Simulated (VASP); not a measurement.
# EuAl15N16 (a cell with a defect) in VASP: single point with PBE

Aim: the single point of EuAl15N16 (a cell with a defect) with PBE.

Program: VASP 6.6.1. These are calculated values, not measurements. Logs are shortened: lines on timing, memory, paths and dates and some standing lists are left out, and cuts for length are marked.

**1. The cell of the first run**

The cell holds a defect, 32 atoms: a = 6.226 Å, b = 6.226 Å, c = 9.962 Å, α = 90.00°, β = 90.00°, γ = 120.00°.

**2. Single point, PBE, collinear spin, ferromagnetic start**

File INCAR:

```
PREC = Accurate ; ENCUT = 520
EDIFF = 1E-7 ; ISMEAR = -1
SIGMA = 0.01 ; LREAL = Auto
LASPH = True ; NELM = 150
ALGO = Normal ; ISIF = 2
LWAVE = False ; LCHARG = False
ISPIN = 2 ; MAGMOM = 7 0 0 0 0 0 0 0 0 0 0 0 0 0 0 0 0 0 0 0 0 0 0 0 0 0 0 0 0 0 0 0
LORBIT = 11 ; LMAXMIX = 6
GGA = PE ; NELECT = 143.0
NBANDS = 97 ; KPAR = 8
```

File KPOINTS:

```
Automatic mesh
0
Gamma
  4 4 2
```

File POSCAR:

```
EuAl15N16
1.0
    6.2260000000      0.0000000000      0.0000000000
   -3.1130000000      5.3918741640      0.0000000000
    0.0000000000      0.0000000000      9.9620000000
Eu Al N
1 15 16
Direct
    0.1672390209      0.3337467644      0.0165180659
    0.1672105397      0.3337317759      0.4849718899
    0.1732512743      0.8367531578     -0.0060278664
    0.1640330933      0.8321436615      0.5018954470
    0.6642023946      0.3277013387     -0.0060269072
    0.6688031616      0.3369109633      0.5018969644
    0.6642020174      0.8367558675     -0.0060267431
    0.6688030092      0.8321465769      0.5018971313
    0.3379503786      0.1629877526      0.2593830123
    0.3345107221      0.1664391569      0.7424487275
    0.3379494170      0.6752142469      0.2593813187
    0.3345112512      0.6683275835      0.7424486379
    0.8257203110      0.1629868453      0.2593821222
    0.8326313270      0.1664431762      0.7424539294
    0.8338729106      0.6670638576      0.2449671220
    0.8338814068      0.6670682097      0.7511093968
    0.1672055118      0.3337282090      0.2461302264
    0.1672197675      0.3337380494      0.6823933350
    0.1698908006      0.8350724525      0.1894690887
    0.1609587522      0.8306074344      0.6874828209
    0.6658667575      0.3310486625      0.1894693668
    0.6703455846      0.3399902595      0.6874842830
    0.6658665428      0.8350721469      0.1894693071
    0.6703462319      0.8306106610      0.6874844358
    0.3396436017      0.1613034007      0.4474246941
    0.3503351087      0.1506197125      0.9256411832
    0.3396434893      0.6785942390      0.4474234379
    0.3503352389      0.6999712268      0.9256409077
    0.8223519449      0.1613030984      0.4474246241
    0.8010074379      0.1506312308      0.9256512236
    0.8338787566      0.6670669849      0.4357662182
    0.8338847646      0.6670706383      0.9419272297
```

Potentials or basis: VASP PAW PBE potentials, release 64 (Eu, Al, N).

Run with:

```console
$ cat potpaw_PBE.64/Eu/POTCAR potpaw_PBE.64/Al/POTCAR potpaw_PBE.64/N/POTCAR > POTCAR
$ mpirun -np 8 vasp_std > vasp.out
```

OUTCAR:

```text
PREC = Accurate
   ENCUT = 520
   EDIFF = 1E-7
   ISMEAR = -1
   LREAL = Auto
   LASPH = True
   NELM = 150
   ISIF = 2
   ISPIN = 2
   LORBIT = 11
   GGA = PE
   NELECT = 143.0

 ion  position               nearest neighbor table
   1  0.167  0.334  0.017-  30 2.17  26 2.17  28 2.17  17 2.29  11 3.04   9 3.04  13 3.04   7 3.12
                             5 3.12   3 3.12   3 3.12   5 3.12   7 3.12  10 3.27  12 3.27  14 3.27
   2  0.167  0.334  0.485-  29 1.90  25 1.90  27 1.90  18 1.97  17 2.38   9 2.91  11 2.91  13 2.91
                             8 3.12   6 3.12   4 3.12   4 3.12   6 3.12   8 3.12  10 3.14  14 3.14
   3  0.173  0.837  0.994-  28 1.83  26 1.83  32 1.90  19 1.95  16 3.03   7 3.06   5 3.06  12 3.07
                            10 3.07  15 3.10   1 3.12   1 3.12   5 3.17   7 3.17  11 3.18   9 3.18
   4  0.164  0.832  0.502-  20 1.85  25 1.86  27 1.86  31 1.90  12 3.00  10 3.00   9 3.00  11 3.00
                            16 3.05   6 3.08   8 3.08   2 3.12   2 3.12  15 3.12   8 3.14   6 3.14
   5  0.664  0.328  0.994-  30 1.83  26 1.83  32 1.90  21 1.95  16 3.03   7 3.06   3 3.06  14 3.07
                            10 3.07  15 3.10   1 3.12   1 3.12   3 3.17   7 3.17  13 3.18   9 3.18
   6  0.669  0.337  0.502-  22 1.85  29 1.86  25 1.86  31 1.90  10 3.00  14 3.00  13 3.00   9 3.00
                            16 3.05   4 3.08   8 3.08   2 3.12   2 3.12  15 3.12   8 3.14   4 3.14
   7  0.664  0.837  0.994-  30 1.83  28 1.83  32 1.90  23 1.95  16 3.03   5 3.06   3 3.06  14 3.07
                            12 3.07  15 3.10   1 3.12   1 3.12   3 3.17   5 3.17  13 3.18  11 3.18
   8  0.669  0.832  0.502-  24 1.85  29 1.86  27 1.86  31 1.90  12 3.00  14 3.00  13 3.00  11 3.00
                            16 3.05   4 3.08   6 3.08   2 3.12   2 3.12  15 3.12   6 3.14   4 3.14
   9  0.338  0.163  0.259-  17 1.85  25 1.87  19 1.90  21 1.90   2 2.91   4 3.00   6 3.00  13 3.04
                            11 3.04   1 3.04  15 3.12  15 3.12   3 3.18   5 3.18  11 3.19  13 3.19
  10  0.335  0.166  0.742-  26 1.83  20 1.89  22 1.89  18 1.90   6 3.00   4 3.00   3 3.07   5 3.07
                            12 3.10  14 3.10  16 3.11  16 3.11  14 3.12  12 3.12   2 3.14   1 3.27
  11  0.338  0.675  0.259-  17 1.85  27 1.87  19 1.90  23 1.90   2 2.91   4 3.00   8 3.00  13 3.04
                             9 3.04   1 3.04  15 3.12  15 3.12   3 3.18   7 3.18   9 3.19  13 3.19
  12  0.335  0.668  0.742-  28 1.83  20 1.89  24 1.89  18 1.90   8 3.00   4 3.00   3 3.07   7 3.07
                            10 3.10  14 3.10  16 3.11  16 3.11  14 3.12  10 3.12   2 3.14   1 3.27
  13  0.826  0.163  0.259-  17 1.85  29 1.87  23 1.90  21 1.90   2 2.91   8 3.00   6 3.00   9 3.04
                            11 3.04   1 3.04  15 3.12  15 3.12   7 3.18   5 3.18  11 3.19   9 3.19
  14  0.833  0.166  0.742-  30 1.83  24 1.89  22 1.89  18 1.90   6 3.00   8 3.00   5 3.07   7 3.07
                            12 3.10  10 3.10  16 3.11  16 3.11  10 3.12  12 3.12   2 3.14   1 3.27
  15  0.834  0.667  0.245-  23 1.89  21 1.89  19 1.89  31 1.90   7 3.10   5 3.10   3 3.10  11 3.12
                            13 3.12   9 3.12  13 3.12   9 3.12  11 3.12   6 3.12   8 3.12   4 3.12
  16  0.834  0.667  0.751-  24 1.87  22 1.87  20 1.87  32 1.90   5 3.03   7 3.03   3 3.03   4 3.05
                             8 3.05   6 3.05  14 3.11  14 3.11  12 3.11  10 3.11  10 3.11  12 3.11
  17  0.167  0.334  0.246-  13 1.85   9 1.85  11 1.85   1 2.29   2 2.38
  18  0.167  0.334  0.682-  12 1.90  10 1.90  14 1.90   2 1.97
  19  0.170  0.835  0.189-  15 1.89   9 1.90  11 1.90   3 1.95
  20  0.161  0.831  0.687-   4 1.85  16 1.87  10 1.89  12 1.89
  21  0.666  0.331  0.189-  15 1.89  13 1.90   9 1.90   5 1.95
  22  0.670  0.340  0.687-   6 1.85  16 1.87  10 1.89  14 1.89
  23  0.666  0.835  0.189-  15 1.89  13 1.90  11 1.90   7 1.95
  24  0.670  0.831  0.687-   8 1.85  16 1.87  12 1.89  14 1.89
  25  0.340  0.161  0.447-   4 1.86   6 1.86   9 1.87   2 1.90
  26  0.350  0.151  0.926-   3 1.83   5 1.83  10 1.83   1 2.17
  27  0.340  0.679  0.447-   4 1.86   8 1.86  11 1.87   2 1.90
  28  0.350  0.700  0.926-   3 1.83   7 1.83  12 1.83   1 2.17
  29  0.822  0.161  0.447-   8 1.86   6 1.86  13 1.87   2 1.90
  30  0.801  0.151  0.926-   5 1.83   7 1.83  14 1.83   1 2.17
  31  0.834  0.667  0.436-   4 1.90   8 1.90   6 1.90  15 1.90
  32  0.834  0.667  0.942-  16 1.90   3 1.90   7 1.90   5 1.90

  LATTYP: Found a hexagonal cell.
 ALAT       =     6.2260000000
 C/A-ratio  =     1.6000642467

  Lattice vectors:

 A1 = (   6.2260000000,   0.0000000000,   0.0000000000)
 A2 = (  -3.1130000000,   5.3918741640,   0.0000000000)
 A3 = (   0.0000000000,   0.0000000000,   9.9620000000)

Analysis of symmetry for initial positions (statically):
=====================================================================
 Subroutine PRICEL returns:
 Original cell was already a primitive cell.

 Routine SETGRP: Setting up the symmetry group for a
 hexagonal supercell.

 Subroutine GETGRP returns: Found  2 space group operations
 (whereof  1 operations were pure point group operations)
 out of a pool of 24 trial point group operations.

The static configuration has the point symmetry C_1 .
 The point group associated with its full space group is C_1h.
[... 183 lines left out ...]
   NFREE  =      0    steps in history (QN), initial steepest desc. (CG)
   ISIF   =      2    stress and relaxation
   ISYM   =      2    0-nonsym 1-usesym 2-fastsym
   POTIM  = 0.5000    time-step for ionic-motion
   TEBEG  =    0.0;   TEEND  =   0.0 temperature during run
   PSTRESS=    0.0 pullay stress
   NELECT =     143.0000    total number of electrons
   NUPDOWN=      -1.0000    fix difference up-down
   EMIN   =  10.00;   EMAX   =-10.00  energy-range for DOS
   EFERMI =   0.00;   METHOD = LEGACY
   ISMEAR =    -1;   SIGMA  =   0.01  broadening in eV -4-tet -1-fermi 0-gaus
   EFERMI_NEDOS =   21; number of points for ismear=-14 and -15
   IALGO  =     38    algorithm
   IMIX   =      4    mixing-type and parameters
     AMIX     =   0.40;   BMIX     =  1.00
     AMIX_MAG =   1.60;   BMIX_MAG =  1.00
  volume/ion in A,a.u.               =      10.45        70.52
  Fermi-wavevector in a.u.,A,eV,Ry     =   1.233356  2.330704 20.696727  1.521166
  Thomas-Fermi vector in A             =   2.368089
   LORBIT       =     11    0 simple, 1 ext, 2 COOP (PROOUT), +10 PAW based schemes
   GGA     = PE    functional components
   LHFCALC =     F    Hartree Fock is set to
   AEXX    =    0.0000 exact exchange contribution
   IVDW    =     0    specifies the selected vdW correction
   LEPSILON=     F    determine dielectric tensor
   LRPA    =     F    only Hartree local field effects (RPA)
 spin polarized calculation
  energy-cutoff  :      520.00
  volume of cell :      334.42
 maximum number of plane-waves:      9043
 NGX is ok and might be reduce to    48

 number of electron     142.9999999 magnetization       6.9999406

 Free energy of the ion-electron system (eV)
  ---------------------------------------------------
  ext. energy  EPLUGINS =         0.00000000
  ---------------------------------------------------
  free energy    TOTEN  =      -232.90012729 eV

  energy without entropy =     -232.90012729  energy(sigma->0) =     -232.90012729

 E-fermi :   9.9347     XC(G=0): -11.1258

 val. band max:        9.6862428168   @ k =   0.5000   0.0000   0.0000
 cond. band min:      10.1491068464   @ k =   0.0000   0.0000   0.0000
 fundamental gap:      0.4628640297
 Fermi energy:         9.9346979590

 spin component 1

 k-point     1 :       0.0000    0.0000    0.0000
  band No.  band energies     occupation
      1     -31.2669      1.00000
      2     -10.9115      1.00000
      3     -10.9115      1.00000
      4     -10.8998      1.00000
      5      -9.2370      1.00000
      6      -8.2158      1.00000
[... 1193 lines left out ...]
     82      12.3398      0.00000
     83      12.4293      0.00000
 Fermi energy:         9.9346979590

 spin component 2

 k-point     1 :       0.0000    0.0000    0.0000
  band No.  band energies     occupation
      1     -28.3084      1.00000
      2      -9.4597      1.00000
      3      -9.2503      1.00000
      4      -9.2502      1.00000
      5      -9.1889      1.00000
      6      -8.1645      1.00000
[... 1193 lines left out ...]
     82      13.3123      0.00000
     83      13.5582      0.00000
 [bands above 83 left out]

------------------------ aborting loop because EDIFF is reached ----------------------------------------

  FORCE on cell =-STRESS in cart. coord.  units (eV):
  Direction    XX          YY          ZZ          XY          YZ          ZX
  --------------------------------------------------------------------------------------
  -------------------------------------------------------------------------------------
  Total       36.7987131     36.7983269     38.3962343      0.0003345     -0.0024022     -0.0041607
  in kB      176.2981731    176.2963226    183.9517035      0.0016027     -0.0115085     -0.0199335
  external PRESSURE =     178.8487331 kB  Pullay stress =       0.0000000 kB

 VOLUME and BASIS-vectors are now :
 -----------------------------------------------------------------------------
  energy-cutoff  :      520.00
  volume of cell :      334.42
      direct lattice vectors                 reciprocal lattice vectors
     6.226000000  0.000000000  0.000000000     0.160616768  0.092732134  0.000000000
    -3.113000000  5.391874164  0.000000000     0.000000000  0.185464269  0.000000000
     0.000000000  0.000000000  9.962000000     0.000000000  0.000000000  0.100381450

 POSITION                                       TOTAL-FORCE (eV/Angst)
 -----------------------------------------------------------------------------------
      0.00228      1.79952      0.16455        -0.000581     -0.000336      0.025805
      0.00215      1.79944      4.83129         0.001866      0.001077      0.014033
     -1.52615      4.51167      9.90195        -0.008555     -0.004939      0.008348
     -1.56919      4.48681      4.99988         0.002591      0.001496      0.004340
      3.11519      1.76692      9.90196         0.000409      0.011954      0.008104
      3.11516      1.81658      4.99990         0.000496     -0.002383      0.005189
[... 24 lines left out ...]
      3.11515      3.59674      4.34110        -0.000467     -0.000270      0.006743
      3.11518      3.59676      9.38348        -0.000103     -0.000059      0.002465
 -----------------------------------------------------------------------------------
    total drift:                                0.008711     -0.005585     -0.005117

  FREE ENERGIE OF THE ION-ELECTRON SYSTEM (eV)
  ---------------------------------------------------
  free  energy   TOTEN  =      -232.9001272866 eV

  energy  without entropy=     -232.9001272866  energy(sigma->0) =     -232.90012729

 total charge

# of ion       s       p       d       f       tot
--------------------------------------------------
    1        2.093   5.794   0.801   6.602  15.291
    2        0.358   0.429   0.000   0.000   0.787
    3        0.377   0.462   0.000   0.000   0.839
    4        0.378   0.469   0.000   0.000   0.847
    5        0.377   0.462   0.000   0.000   0.839
    6        0.378   0.469   0.000   0.000   0.847
[... 24 lines left out ...]
   31        1.224   2.644   0.000   0.000   3.868
   32        1.227   2.634   0.000   0.000   3.861
--------------------------------------------------
tot         27.394  55.178   0.801   6.602  89.975

 magnetization (x)

# of ion       s       p       d       f       tot
--------------------------------------------------
    1        0.004  -0.103   0.117   6.453   6.471
    2        0.000   0.000   0.000   0.000   0.001
    3        0.001   0.003   0.000   0.000   0.004
    4        0.000   0.000   0.000   0.000   0.000
    5        0.001   0.003   0.000   0.000   0.004
    6        0.000   0.000   0.000   0.000   0.000
[... 24 lines left out ...]
   31        0.000   0.000   0.000   0.000   0.000
   32        0.004   0.009   0.000   0.000   0.013
--------------------------------------------------
tot          0.028  -0.135   0.117   6.453   6.463
```

Wall time 11 min (8 MPI ranks of AMD EPYC 7R13 (Zen 3), shared host); peak memory 0.97 GiB.

Results:

| Item | Value |
| --- | --- |
| Free energy | -232.9001 eV |
| Largest force | 0.028 eV/Å |
| Net moment | 7.00 μB per cell |
| Site moments | Eu +6.47; Al +0.00, +0.01 (each value once); N -0.02, +0.01, +0.00 (each value once) μB |
| Valence electrons inside the program's atomic spheres | Eu 15.29; Al 0.79, 0.84, 0.85, 0.83, 0.81 (each value once); N 3.90, 3.85, 3.91, 3.92, 3.87, 3.86 (each value once) |

Forces on the atoms (eV/Å):
```
Eu  -0.001  0.000  0.026
Al   0.002  0.001  0.014
Al  -0.009 -0.005  0.008
Al   0.003  0.001  0.004
Al   0.000  0.012  0.008
Al   0.000 -0.002  0.005
Al   0.011 -0.006  0.008
Al  -0.002  0.002  0.005
Al   0.007 -0.004 -0.017
Al  -0.005  0.004 -0.001
Al   0.000  0.008 -0.017
Al   0.000 -0.006 -0.001
Al  -0.008 -0.005 -0.016
Al   0.006  0.003  0.001
Al   0.000  0.000 -0.004
Al  -0.002 -0.001  0.009
N    0.000  0.000  0.007
N    0.000  0.000 -0.002
N   -0.002 -0.001 -0.003
N   -0.001 -0.001 -0.005
N    0.000  0.002 -0.003
N    0.000  0.001 -0.005
N    0.002 -0.001 -0.003
N    0.000 -0.001 -0.005
N   -0.006  0.004  0.001
N    0.022 -0.013 -0.009
N    0.000 -0.007  0.001
N    0.000  0.026 -0.009
N    0.006  0.004  0.001
N   -0.022 -0.013 -0.010
N    0.000  0.000  0.007
N    0.000  0.000  0.002
```

Caveat: the cell carries a net charge on a neutralising background, which shifts energy and pressure; the cell is charged against a uniform background, so pressure and absolute levels hang on convention; spin-orbit coupling is left out, which moves the levels of the heavy elements; semilocal functionals describe open f shells poorly, which spoils levels, moments and volumes. The state reached can hang on the start; a lower one may exist.
